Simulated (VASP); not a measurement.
# Zr (Pm-3m) in VASP: further runs, part 2 of 2

VASP 6.6.1. The steps go on from the part before.

**3. Single point, PBE (volume scaled by 0.975)**

Contents of INCAR:

```
  PREC = Accurate
  ENCUT = 520
  EDIFF = 1E-6
  ISMEAR = -1
  SIGMA = 0.05
  LREAL = F
  LASPH = T
  NELM = 100
  ALGO = Normal
  ISIF = 2
  LWAVE = F
  LCHARG = F
  GGA = PE
  NBANDS = 12
```

Contents of KPOINTS:

```
Automatic mesh
0
Gamma
  13 13 13
```

Contents of POSCAR:

```
Zr
1.0
    2.8959980644      0.0000000000      0.0000000000
    0.0000000000      2.8959980644      0.0000000000
    0.0000000000      0.0000000000      2.8959980644
Zr
1
Direct
    0.0000000000      0.0000000000      0.0000000000
```

Potentials or basis: VASP PAW PBE potentials, release 64 (Zr_sv).

The run is started by

```bash
cat potpaw_PBE.64/Zr_sv/POTCAR > POTCAR
mpirun -np 1 vasp_std > vasp.out
```

Wall time 15 s (1 thread of AMD EPYC 7R13 (Zen 3), shared host); peak memory 0.12 GiB.

Results (log left out):

| Quantity | Value |
| --- | --- |
| Free energy | -7.6385 eV |
| Pressure | 1.9 GPa |
| Band gap on the k mesh | zero (band 6 reaches 8.94 eV, above the bottom of band 7 at 6.50 eV) |

Levels at points of the mesh, in eV from the Fermi level:
```
           k point  band 3  band 4  band 5  band 6  band 7  band 8  band 9  band 10
(0.00, 0.00, 0.00)  -26.02  -26.02   -5.08   -1.72   -1.72    5.66    5.66     5.66
```

Caveat: the cell differs from its parent crystal (volume scaled by 0.975).

**4. Single point, PBE**

This run uses another cell than the first one, of 24.91 Å³/atom, 1.053 times its volume.

Contents of INCAR:

```
ALGO = Normal ; EDIFF = 1E-7
ENCUT = 520 ; GGA = PE
ISIF = 2 ; ISMEAR = -1
LASPH = True ; LCHARG = False
LREAL = False ; LWAVE = False
NBANDS = 12 ; NELM = 60
PREC = Accurate ; SIGMA = 0.05
```

Contents of KPOINTS:

```
k-points
0
Gamma
  13 13 13
```

Contents of POSCAR:

```
Zr
1.0
    2.9205415911      0.0000000000      0.0000000000
    0.0000000000      2.9205415911      0.0000000000
    0.0000000000      0.0000000000      2.9205415911
Zr
1
Direct
    0.0000000000      0.0000000000      0.0000000000
```

Potentials or basis: VASP PAW PBE potentials, release 64 (Zr_sv).

The run is started by

```bash
cat potpaw_PBE.64/Zr_sv/POTCAR > POTCAR
mpirun -np 1 vasp_std > vasp.out
```

OUTCAR:

```text
EDIFF = 1E-7
   ENCUT = 520
   GGA = PE
   ISIF = 2
   ISMEAR = -1
   LASPH = True
   LREAL = False
   NELM = 60
   PREC = Accurate

 ion  position               nearest neighbor table
   1  0.000  0.000  0.000-

  LATTYP: Found a simple cubic cell.
 ALAT       =     2.9205415911

  Lattice vectors:

 A1 = (   2.9205415911,   0.0000000000,   0.0000000000)
 A2 = (   0.0000000000,   2.9205415911,   0.0000000000)
 A3 = (   0.0000000000,   0.0000000000,   2.9205415911)

Analysis of symmetry for initial positions (statically):
=====================================================================
 Subroutine PRICEL returns:
 Original cell was already a primitive cell.

 Routine SETGRP: Setting up the symmetry group for a
 simple cubic supercell.

 Subroutine GETGRP returns: Found 48 space group operations
 (whereof 48 operations were pure point group operations)
 out of a pool of 48 trial point group operations.

The static configuration has the point symmetry O_h .

Analysis of symmetry for dynamics (positions and initial velocities):
=====================================================================
[... 167 lines left out ...]
      3     -18.1390      2.00000
      4     -18.1390      2.00000
      5       2.9098      2.00000
      6       6.2946      2.00000
      7       6.2946      2.00000
      8      13.4600      0.00000
      9      13.4600      0.00000
     10      13.4600      0.00000
     11      20.6608      0.00000
     12      20.6608      0.00000
[... 331 lines left out ...]
 k-point    24 :       0.3846    0.3077    0.0000
  band No.  band energies     occupation
      1     -40.4879      2.00000
      2     -19.0603      2.00000
      3     -18.8162      2.00000
      4     -17.9759      2.00000
      5       5.8323      2.00000
      6       7.1227      2.00000
      7      10.1091      0.00000
      8      11.1387      0.00000
      9      11.3188      0.00000
     10      11.7468      0.00000
     11      16.8265      0.00000
     12      20.2191      0.00000

 [... further k-points ...]

------------------------ aborting loop because EDIFF is reached ----------------------------------------

  FORCE on cell =-STRESS in cart. coord.  units (eV):
  Direction    XX          YY          ZZ          XY          YZ          ZX
  --------------------------------------------------------------------------------------
  -------------------------------------------------------------------------------------
  Total        0.0030874      0.0030874      0.0030874      0.0000000     -0.0000000      0.0000000
  in kB        0.1985694      0.1985694      0.1985694      0.0000000     -0.0000000      0.0000000
  external PRESSURE =       0.1985694 kB  Pullay stress =       0.0000000 kB

 VOLUME and BASIS-vectors are now :
 -----------------------------------------------------------------------------
  energy-cutoff  :      520.00
  volume of cell :       24.91
      direct lattice vectors                 reciprocal lattice vectors
     2.920541591  0.000000000  0.000000000     0.342402246  0.000000000  0.000000000
     0.000000000  2.920541591  0.000000000     0.000000000  0.342402246  0.000000000
     0.000000000  0.000000000  2.920541591     0.000000000  0.000000000  0.342402246

 POSITION                                       TOTAL-FORCE (eV/Angst)
 -----------------------------------------------------------------------------------
      0.00000      0.00000      0.00000         0.000000      0.000000      0.000000
 -----------------------------------------------------------------------------------
    total drift:                               -0.000000      0.000000     -0.000000

  FREE ENERGIE OF THE ION-ELECTRON SYSTEM (eV)
  ---------------------------------------------------
  free  energy   TOTEN  =        -7.6423889853 eV

  energy  without entropy=       -7.6247651796  energy(sigma->0) =       -7.63357708
```

It took 16 s on 1 thread of AMD EPYC 7R13 (Zen 3), shared host; peak memory 0.12 GiB.

What came out:

```
Free energy            : -7.6424 eV
Pressure               : 0.0 GPa
Band gap on the k mesh : zero (band 6 reaches 8.64 eV, above the bottom of band 7 at 6.29 eV)
```

Levels at points of the mesh, in eV from the Fermi level:
```csv
k point,band 3,band 4,band 5,band 6,band 7,band 8,band 9,band 10
"(0.00, 0.00, 0.00)",-26.09,-26.09,-5.04,-1.66,-1.66,5.51,5.51,5.51
```

**5. Overview**

```tsv
cell	gap on the mesh (eV)	pressure (GPa)
a = 2.871 Å, 1 atom	none	3.9
a = 2.896 Å, 1 atom	none	1.9
a = 2.921 Å, 1 atom	none	0.0
```

Alike in all rows: task single point; level PBE; potentials or basis VASP PAW PBE potentials, release 64 (Zr_sv); no spin polarisation; k mesh 13 × 13 × 13; cutoff (eV) 520; smearing fermi-dirac 0.05 eV.

Total energies depend on the potentials used, so only differences within one code and one set of settings carry meaning.
